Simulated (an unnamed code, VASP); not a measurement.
**ZrTi3C4: VASP beside the unnamed code**

```
Zr Ti C
1.0
     3.39794    0.00000    0.00000
     0.00000    3.39794    0.00000
     0.00000    0.00000    9.61083
Zr Ti C
1 3 4
Direct
  0.00000 0.00000 0.00000
  0.50000 0.50000 0.25000
  0.00000 0.00000 0.50000
  0.50000 0.50000 0.75000
  0.00000 0.00000 0.25000
  0.50000 0.50000 0.50000
  0.00000 0.00000 0.75000
  0.50000 0.50000 0.00000
```

Alike in both runs: task relaxation of cell and atoms; functional PBE; k mesh 6 × 6 × 2; occupations gaussian, width 0.1 eV; no spin polarisation.

```csv
,VASP,unnamed code
version,VASP 6.6.1,unnamed code
potentials or method,"VASP PAW PBE potentials, release 64 (Zr_sv, Ti_sv, C), cutoff 600 eV","scalar-relativistic, plane waves, PAW"
valence electrons in the cell,64,64
```

The unnamed code gave:

```
gap on the k mesh at the Fermi level, each at its own relaxed structure (eV) : none
relaxed volume (Å³/atom)                                                     : 10.98
relaxed length of the cell vector where the two differ most in proportion (Å)              : 3.148
```

Problem. What did VASP give for the same quantities?

Solution. gap on the k mesh at the Fermi level, each at its own relaxed structure (eV): none; relaxed volume (Å³/atom): 10.98; relaxed length of the cell vector where the two differ most in proportion (Å): 3.149.

A gap of «none» marks a metal or a gap that the smearing closes.

Noted on VASP's run: the volume moved by over 15 %.

Cost of the runs:

- unnamed code: 38 s of wall time on 1 thread of an Intel Xeon Platinum 8488C (Sapphire Rapids), started by `dft run input.yaml --threads 1 --pin off --max-ram 2560MiB --backend cpu --events-out ev --progress --plain --runs-dir out`.

Each time is that of a single run on a host shared with other jobs, which can slow it. The unnamed code's time covers its whole relaxation, of 8 steps. The unnamed code was a development build.
